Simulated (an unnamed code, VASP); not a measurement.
## BaO: VASP beside the unnamed code

```
Ba O
1.0
     0.00000    2.71709    2.71709
     2.71709    0.00000    2.71709
     2.71709    2.71709    0.00000
Ba O
1 1
Direct
  0.00000 0.00000 0.00000
  0.50000 0.50000 0.50000
```

Alike in both runs: functional LDA; k mesh 8 × 8 × 8; occupations gaussian, width 0.02 eV; no spin polarisation.

The unnamed code relaxed the structure, and its values are those at the end. VASP's run is a single point on that final structure, the one shown.

|  | VASP | unnamed code |
| --- | --- | --- |
| version | VASP 6.6.1 | unnamed code |
| potentials or method | VASP PAW LDA potentials, release 64 (Ba_sv, O_h) | scalar-relativistic, plane waves, PAW |
| plane-wave cutoff (eV) | 1340 | 420 |
| valence electrons in the cell | 16 | 16 |

|  | VASP | unnamed code | unnamed code less VASP |
| --- | --- | --- | --- |
| gap on the k mesh at the Fermi level (eV) | 1.60 | 1.69 | +0.087 |
| least direct gap on the mesh (eV) | 1.60 | 1.69 | +0.087 |
| pressure (GPa) | 2.2 | 0.0 | -2.19 |

The unnamed code warns that its potentials were made for another functional, while VASP's fit it. LDA's correlation is that of Perdew and Zunger in VASP and of Perdew and Wang (1992) in the unnamed code.

Neither program's run includes spin-orbit coupling.

Run times:

- unnamed code: 3.1 s of wall time on 4 threads of an AMD EPYC 7R43 (Zen 3), started by `dft run input.yaml --threads 4 --pin off --max-ram 10240MiB --backend cpu --events-out ev --progress --plain --runs-dir out`.

Each run was timed once on a shared host, so it is rough. The unnamed code's time covers its whole relaxation, of 8 steps. The unnamed code was a development build.
